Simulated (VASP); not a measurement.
# Bi2Te3 (R3m) in VASP: a series of runs

Bi2Te3 is run at these levels: LDA; tasks: single point.

Everything below comes from runs of VASP 6.6.1. Logs are shortened: lines on timing, memory, paths and dates and some standing lists are left out, and cuts for length are marked.

## (1) The cell of the first run

The structure is trigonal, space group R3m (No. 160). The conventional cell has a = 4.456 Å, b = 4.456 Å, c = 30.103 Å, α = 90.00°, β = 90.00°, γ = 120.00°. Bi (site symmetry 3m) has 3 Te at 3.05 Å and 3 Bi at 3.46 Å within 4.0 Å. Within 4.8 Å of Bi (site symmetry 3m) lie 9 Te at 3.30 to 4.72 Å and 9 Bi at 3.46 to 4.46 Å. Within 4.0 Å of Te (site symmetry 3m) lie 6 Te at 3.07 to 3.48 Å. Te (site symmetry 3m) has 3 Bi at 3.05 Å and 3 Te at 3.48 Å within 4.0 Å. Within 4.0 Å of Te (site symmetry 3m) lie 3 Te at 3.07 Å and 3 Bi at 3.30 Å.

## (2) Single point, LDA

Contents of INCAR:

```
ALGO = Normal
EDIFF = 1E-6
ENCUT = 520
GGA = CA
ISIF = 2
ISMEAR = -1
LASPH = True
LCHARG = False
LREAL = False
LWAVE = False
NBANDS = 32
NELM = 100
PREC = Accurate
SIGMA = 0.1
```

Contents of KPOINTS:

```
k-points
0
Gamma
  5 5 5
```

Contents of POSCAR:

```
Bi2Te3
1.0
    2.2279591524      1.2863127463     10.0343073484
   -2.2279591524      1.2863127463     10.0343073484
    0.0000000000     -2.5726254926     10.0343073484
Bi Te
2 3
Direct
    0.1880000000      0.1880000000      0.1880000000
    0.5980000000      0.5980000000      0.5980000000
    0.3890000000      0.3890000000      0.3890000000
    0.8000000000      0.8000000000      0.8000000000
    0.0000000000      0.0000000000      0.0000000000
```

Potentials or basis: VASP PAW LDA potentials, release 64 (Bi_d, Te).

Started as:

```sh
$ cat potpaw_LDA.64/Bi_d/POTCAR potpaw_LDA.64/Te/POTCAR > POTCAR
$ mpirun -np 1 vasp_std > vasp.out
```

OUTCAR:

```text
EDIFF = 1E-6
   ENCUT = 520
   GGA = CA
   ISIF = 2
   ISMEAR = -1
   LASPH = True
   LREAL = False
   NELM = 100
   PREC = Accurate

 ion  position               nearest neighbor table
   1  0.188  0.188  0.188-   4 3.05   4 3.05   4 3.05   2 3.46   2 3.46   2 3.46
   2  0.598  0.598  0.598-   5 3.30   5 3.30   5 3.30   1 3.46   1 3.46   1 3.46
   3  0.389  0.389  0.389-   5 3.07   5 3.07   5 3.07   4 3.48   4 3.48   4 3.48
   4  0.800  0.800  0.800-   1 3.05   1 3.05   1 3.05   3 3.48   3 3.48   3 3.48
   5  0.000  0.000  0.000-   3 3.07   3 3.07   3 3.07   2 3.30   2 3.30   2 3.30

  LATTYP: Found a trigonal (rhomboedric) cell.
 ALAT       =    10.3588477365
 COS(alpha) =     0.9074829993

  Lattice vectors:

 A1 = (   2.2279591524,   1.2863127463,  10.0343073484)
 A2 = (  -2.2279591524,   1.2863127463,  10.0343073484)
 A3 = (   0.0000000000,  -2.5726254926,  10.0343073484)

Analysis of symmetry for initial positions (statically):
=====================================================================
 Subroutine PRICEL returns:
 Original cell was already a primitive cell.

 Routine SETGRP: Setting up the symmetry group for a
 trigonal (rhombohedral) supercell.

 Subroutine GETGRP returns: Found  6 space group operations
 (whereof  6 operations were pure point group operations)
 out of a pool of 12 trial point group operations.

The static configuration has the point symmetry C_3v.

Analysis of symmetry for dynamics (positions and initial velocities):
=====================================================================
 Subroutine PRICEL returns:
 Original cell was already a primitive cell.

 Routine SETGRP: Setting up the symmetry group for a
 trigonal (rhombohedral) supercell.

 Subroutine GETGRP returns: Found  6 space group operations
 (whereof  6 operations were pure point group operations)
 out of a pool of 12 trial point group operations.

The dynamic configuration has the point symmetry C_3v.

 Subroutine INISYM returns: Found  6 space group operations
 (whereof  6 operations are pure point group operations),
 and found     1 'primitive' translations

----------------------------------------------------------------------------------------

                                     Primitive cell

  volume of cell :     172.5411

  direct lattice vectors                    reciprocal lattice vectors
     2.227959152  1.286312746 10.034307348     0.224420632  0.129569319  0.033219366
    -2.227959152  1.286312746 10.034307348    -0.224420632  0.129569319  0.033219366
     0.000000000 -2.572625493 10.034307348     0.000000000 -0.259138638  0.033219366

  length of vectors
    10.358847737 10.358847737 10.358847710     0.261259171  0.261259171  0.261259182

  position of ions in fractional coordinates (direct lattice)
     0.188000000  0.188000000  0.188000000
     0.598000000  0.598000000  0.598000000
     0.389000000  0.389000000  0.389000000
     0.800000000  0.800000000  0.800000000
     0.000000000  0.000000000  0.000000000

  ion indices of the primitive-cell ions
   primitive index   ion index
                 1           1
                 2           2
                 3           3
                 4           4
                 5           5

----------------------------------------------------------------------------------------

 KPOINTS: k-points

Automatic generation of k-mesh.
 Grid dimensions read from file:
 generate k-points for:    5    5    5

 Generating k-lattice:

  Cartesian coordinates                     Fractional coordinates (reciprocal lattice)
     0.044884126  0.025913864  0.006643873     0.200000000  0.000000000 -0.000000000
    -0.044884126  0.025913864  0.006643873     0.000000000  0.200000000 -0.000000000
     0.000000000 -0.051827728  0.006643873    -0.000000000 -0.000000000  0.200000000

  Length of vectors
     0.052251834  0.052251834  0.052251836

  Shift w.r.t. Gamma in fractional coordinates (k-lattice)
     0.000000000  0.000000000  0.000000000

 Subroutine IBZKPT returns following result:
 ===========================================

 Found     19 irreducible k-points:

 Following reciprocal coordinates:
            Coordinates               Weight
  0.000000  0.000000  0.000000      1.000000
  0.200000  0.000000 -0.000000      6.000000
  0.400000 -0.000000  0.000000      6.000000
  0.200000  0.200000 -0.000000      6.000000
  0.400000  0.200000 -0.000000     12.000000
 -0.400000  0.200000  0.000000     12.000000
[... 11 lines left out ...]
  0.400000  0.400000  0.400000      2.000000
 -0.400000  0.400000  0.400000      6.000000
   k-points           NKPTS =     19   k-points in BZ     NKDIM =     19   number of bands    NBANDS=     32
   number of dos      NEDOS =    301   number of ions     NIONS =      5
   total plane-waves  NPLWV = 512000
   dimension x,y,z NGX =    80 NGY =   80 NGZ =   80
   dimension x,y,z NGXF=   160 NGYF=  160 NGZF=  160
   ions per type =               2   3
   NGX,Y,Z   is equivalent  to a cutoff of  12.84, 12.84, 12.84 a.u.
   NGXF,Y,Z  is equivalent  to a cutoff of  25.68, 25.68, 25.68 a.u.
 SYSTEM =  unknown system
   PREC   = accura    normal or accurate (medium, high low for compatibility)
   ISTART =      0    job   : 0-new  1-cont  2-samecut
   ICHARG =      2    charge: 1-file 2-atom 10-const
   ISPIN  =      1    spin polarized calculation?
   LNONCOLLINEAR =      F non collinear calculations
   LSORBIT =      F    spin-orbit coupling
   LASPH  =      T    aspherical Exc in radial PAW
   ENCUT  =  520.0 eV  38.22 Ry    6.18 a.u.  19.26 19.26 19.26*2*pi/ulx,y,z
   NELM   =    100;   NELMIN=  2; NELMDL= -5     # of ELM steps
   EDIFF  = 0.1E-05   stopping-criterion for ELM
   LREAL  =      F    real-space projection
   EDIFFG = 0.1E-04   stopping-criterion for IOM
   NSW    =      0    number of steps for IOM
   IBRION =     -1    ionic relax: 0-MD 1-quasi-New 2-CG
   NFREE  =      0    steps in history (QN), initial steepest desc. (CG)
   ISIF   =      2    stress and relaxation
   ISYM   =      2    0-nonsym 1-usesym 2-fastsym
   POTIM  = 0.5000    time-step for ionic-motion
   TEBEG  =    0.0;   TEEND  =   0.0 temperature during run
   PSTRESS=    0.0 pullay stress
   NELECT =      48.0000    total number of electrons
   NUPDOWN=      -1.0000    fix difference up-down
   EMIN   =  10.00;   EMAX   =-10.00  energy-range for DOS
   EFERMI =   0.00;   METHOD = LEGACY
   ISMEAR =    -1;   SIGMA  =   0.10  broadening in eV -4-tet -1-fermi 0-gaus
   EFERMI_NEDOS =   21; number of points for ismear=-14 and -15
   IALGO  =     38    algorithm
   IMIX   =      4    mixing-type and parameters
     AMIX     =   0.40;   BMIX     =  1.00
     AMIX_MAG =   1.60;   BMIX_MAG =  1.00
  volume/ion in A,a.u.               =      34.51       232.87
  Fermi-wavevector in a.u.,A,eV,Ry     =   1.068705  2.019559 15.539621  1.142130
  Thomas-Fermi vector in A             =   2.204361
   LORBIT       =      0    0 simple, 1 ext, 2 COOP (PROOUT), +10 PAW based schemes
   GGA     = CA    functional components
   LHFCALC =     F    Hartree Fock is set to
   AEXX    =    0.0000 exact exchange contribution
   IVDW    =     0    specifies the selected vdW correction
   LEPSILON=     F    determine dielectric tensor
   LRPA    =     F    only Hartree local field effects (RPA)
 non-spin polarized calculation
  energy-cutoff  :      520.00
  volume of cell :      172.54
 maximum number of plane-waves:      4663
 NGX is ok and might be reduce to    80

 number of electron      48.0000004 magnetization

 Free energy of the ion-electron system (eV)
  ---------------------------------------------------
  ext. energy  EPLUGINS =         0.00000000
  ---------------------------------------------------
  free energy    TOTEN  =       -20.17937899 eV

  energy without entropy =      -20.10863323  energy(sigma->0) =      -20.14400611

 E-fermi :   5.9223     XC(G=0):  -9.5233

 val. band max:        5.9220327719   @ k =  -0.4000   0.4000   0.4000
 cond. band min:       6.0187504425   @ k =   0.2000   0.2000   0.2000
 fundamental gap:      0.0967176706
 Fermi energy:         5.9223415288

 k-point     1 :       0.0000    0.0000    0.0000
  band No.  band energies     occupation
      1     -17.1294      2.00000
      2     -17.1294      2.00000
      3     -17.1013      2.00000
      4     -17.1013      2.00000
      5     -17.0940      2.00000
      6     -16.5269      2.00000
[... 24 lines left out ...]
     31      10.5855      0.00000
     32      10.8389      0.00000

 k-point     2 :       0.2000    0.0000   -0.0000
  band No.  band energies     occupation
      1     -17.1306      2.00000
      2     -17.1260      2.00000
      3     -17.1025      2.00000
      4     -17.1007      2.00000
      5     -17.0916      2.00000
      6     -16.5300      2.00000
[... 24 lines left out ...]
     31       9.7252      0.00000
     32      10.9361      0.00000

 k-point     3 :       0.4000   -0.0000    0.0000
  band No.  band energies     occupation
      1     -17.1330      2.00000
      2     -17.1214      2.00000
      3     -17.1046      2.00000
      4     -17.0990      2.00000
      5     -17.0872      2.00000
      6     -16.5365      2.00000
[... 24 lines left out ...]
     31       9.6171      0.00000
     32      10.2885      0.00000

 k-point     4 :       0.2000    0.2000   -0.0000
  band No.  band energies     occupation
      1     -17.1306      2.00000
      2     -17.1260      2.00000
      3     -17.1025      2.00000
      4     -17.1007      2.00000
      5     -17.0915      2.00000
      6     -16.5300      2.00000
[... 479 lines left out ...]
     31      10.2285      0.00000
     32      10.5243      0.00000

 k-point    18 :       0.4000    0.4000    0.4000
  band No.  band energies     occupation
      1     -17.1294      2.00000
      2     -17.1294      2.00000
      3     -17.1013      2.00000
      4     -17.1013      2.00000
      5     -17.0940      2.00000
      6     -16.5269      2.00000
[... 24 lines left out ...]
     31      10.5266      0.00000
     32      11.1680      0.00000

 k-point    19 :      -0.4000    0.4000    0.4000
  band No.  band energies     occupation
      1     -17.1306      2.00000
      2     -17.1260      2.00000
      3     -17.1025      2.00000
      4     -17.1007      2.00000
      5     -17.0916      2.00000
      6     -16.5300      2.00000
[... 24 lines left out ...]
     31      10.2182      0.00000
     32      10.5443      0.00000

------------------------ aborting loop because EDIFF is reached ----------------------------------------

  FORCE on cell =-STRESS in cart. coord.  units (eV):
  Direction    XX          YY          ZZ          XY          YZ          ZX
  --------------------------------------------------------------------------------------
  -------------------------------------------------------------------------------------
  Total       -2.8366554     -2.8366551     -3.9100893      0.0000000      0.0000000      0.0000000
  in kB      -26.3405428    -26.3405399    -36.3082077      0.0000000      0.0000000      0.0000000
  external PRESSURE =     -29.6630968 kB  Pullay stress =       0.0000000 kB

 VOLUME and BASIS-vectors are now :
 -----------------------------------------------------------------------------
  energy-cutoff  :      520.00
  volume of cell :      172.54
      direct lattice vectors                 reciprocal lattice vectors
     2.227959152  1.286312746 10.034307348     0.224420632  0.129569319  0.033219366
    -2.227959152  1.286312746 10.034307348    -0.224420632  0.129569319  0.033219366
     0.000000000 -2.572625493 10.034307348     0.000000000 -0.259138638  0.033219366

 POSITION                                       TOTAL-FORCE (eV/Angst)
 -----------------------------------------------------------------------------------
      0.00000      0.00000      5.65935         0.000000      0.000000      0.684414
      0.00000      0.00000     18.00155         0.000000     -0.000000      0.487333
      0.00000      0.00000     11.71004         0.000000      0.000000      0.644610
      0.00000      0.00000     24.08234         0.000000     -0.000000     -0.615786
      0.00000      0.00000      0.00000         0.000000      0.000000     -1.200572
 -----------------------------------------------------------------------------------
    total drift:                                0.000000      0.000001      0.000099

  FREE ENERGIE OF THE ION-ELECTRON SYSTEM (eV)
  ---------------------------------------------------
  free  energy   TOTEN  =       -20.1793789855 eV

  energy  without entropy=      -20.1086332292  energy(sigma->0) =      -20.14400611
```

Run time: 4 min. Hardware: 1 thread of Intel Xeon 6975P-C (Granite Rapids), shared host; peak memory 0.61 GiB.

What came out:

```
Free energy            : -20.1794 eV
Pressure               : -3.0 GPa
Largest force          : 1.201 eV/Å
Band gap on the k mesh : zero (bands 24 and 25 overlap by 0.03 eV)
```

Forces in eV/Å, atoms in the order of the input:
```
Bi   0.000  0.000  0.684
Bi   0.000  0.000  0.487
Te   0.000  0.000  0.645
Te   0.000  0.000 -0.616
Te   0.000  0.000 -1.201
```

Levels at points of the mesh, in eV from the Fermi level:
| k point | band 22 | band 23 | band 24 | band 25 | band 26 | band 27 |
| --- | --- | --- | --- | --- | --- | --- |
| (0.00, 0.00, 0.00) | -0.50 | -0.41 | -0.41 | -0.11 | 0.29 | 0.29 |

Caveat: spin-orbit coupling is left out, which moves the levels of the heavy elements; forces of over 1 eV/Å act on the atoms, so gaps and moduli don't describe the material at rest.

## (3) Single point, LDA

This run uses another cell than the first one, of 35.40 Å³/atom.

Contents of INCAR:

```
PREC     = Accurate       # precision mode
ENCUT    = 520            # plane-wave cutoff, eV
EDIFF    = 1E-6           # SCF threshold, eV
ISMEAR   = -1             # smearing method
SIGMA    = 0.1            # smearing width, eV
LREAL    = False          # projectors in reciprocal space
LASPH    = True           # aspherical terms in the spheres
NELM     = 80             # most SCF steps
ALGO     = Normal         # electronic algorithm
ISIF     = 2              # what is computed and relaxed
LWAVE    = False          # write WAVECAR
LCHARG   = False          # write CHGCAR
GGA      = CA             # functional
NBANDS   = 32             # bands
```

Contents of KPOINTS:

```
Automatic mesh
0
Gamma
  5 5 5
```

POSCAR: that of step 2 with these lines changed.

```diff
@@ -2,5 +2,5 @@
 1.0
-    2.2279591524      1.2863127463     10.0343073484
-   -2.2279591524      1.2863127463     10.0343073484
-    0.0000000000     -2.5726254926     10.0343073484
+    2.2470842008      1.2973545975     10.1204429550
+   -2.2470842008      1.2973545975     10.1204429550
+    0.0000000000     -2.5947091950     10.1204429550
 Bi Te
```

Potentials or basis: VASP PAW LDA potentials, release 64 (Bi_d, Te).

Started as:

```sh
$ cat potpaw_LDA.64/Bi_d/POTCAR potpaw_LDA.64/Te/POTCAR > POTCAR
$ mpirun -np 1 vasp_std > vasp.out
```

OUTCAR:

```text
PREC = Accurate
   ENCUT = 520
   EDIFF = 1E-6
   ISMEAR = -1
   LREAL = False
   LASPH = True
   NELM = 80
   ISIF = 2
   GGA = CA

 ion  position               nearest neighbor table
   1  0.188  0.188  0.188-   4 3.08   4 3.08   4 3.08   2 3.49   2 3.49   2 3.49
   2  0.598  0.598  0.598-   5 3.33   5 3.33   5 3.33   1 3.49   1 3.49   1 3.49
   3  0.389  0.389  0.389-   5 3.10   5 3.10   5 3.10   4 3.51   4 3.51   4 3.51
   4  0.800  0.800  0.800-   1 3.08   1 3.08   1 3.08   3 3.51   3 3.51   3 3.51
[... 863 lines left out ...]
  -------------------------------------------------------------------------------------
  Total       -3.9814833     -3.9814829     -5.1190478      0.0000000      0.0000000      0.0000000
  in kB      -36.0351779    -36.0351740    -46.3309235      0.0000000      0.0000000      0.0000000
  external PRESSURE =     -39.4670918 kB  Pullay stress =       0.0000000 kB

 VOLUME and BASIS-vectors are now :
 -----------------------------------------------------------------------------
  energy-cutoff  :      520.00
  volume of cell :      177.02
      direct lattice vectors                 reciprocal lattice vectors
     2.247084201  1.297354598 10.120442955     0.222510576  0.128466548  0.032936635
    -2.247084201  1.297354598 10.120442955    -0.222510576  0.128466548  0.032936635
     0.000000000 -2.594709195 10.120442955     0.000000000 -0.256933096  0.032936635

 POSITION                                       TOTAL-FORCE (eV/Angst)
 -----------------------------------------------------------------------------------
      0.00000      0.00000      5.70793         0.000000      0.000000      0.562384
      0.00000      0.00000     18.15607         0.000000      0.000000      0.500624
      0.00000      0.00000     11.81056         0.000000     -0.000000      0.525477
      0.00000      0.00000     24.28906         0.000000      0.000000     -0.474038
      0.00000      0.00000      0.00000         0.000000      0.000000     -1.114447
 -----------------------------------------------------------------------------------
    total drift:                                0.000000      0.000001      0.000712

  FREE ENERGIE OF THE ION-ELECTRON SYSTEM (eV)
  ---------------------------------------------------
  free  energy   TOTEN  =       -20.0832745298 eV

  energy  without entropy=      -20.0082681062  energy(sigma->0) =      -20.04577132
```

Run time: 4 min. Hardware: 1 thread of Intel Xeon 6975P-C (Granite Rapids), shared host; peak memory 0.61 GiB.

What came out:

```yaml
Free_energy: -20.0833 eV
Pressure: -3.9 GPa
Largest_force: 1.114 eV/Å
Band_gap_on_the_k_mesh: zero (bands 24 and 25 overlap by 0.03 eV)
```

Forces in eV/Å, atoms in the order of the input:
```
Bi   0.000  0.000  0.562
Bi   0.000  0.000  0.501
Te   0.000  0.000  0.525
Te   0.000  0.000 -0.474
Te   0.000  0.000 -1.114
```

Stress tensor (GPa, compression positive):
```
-3.60  0.00  0.00
 0.00 -3.60  0.00
 0.00  0.00 -4.63
```

Caveat: the cell stands under tension; spin-orbit coupling is left out, which moves the levels of the heavy elements; forces of over 1 eV/Å act on the atoms, so gaps and moduli don't describe the material at rest.

[end of part 1 of 2]

The gap in the log of VASP goes by the Fermi energy; the results here count the filled bands.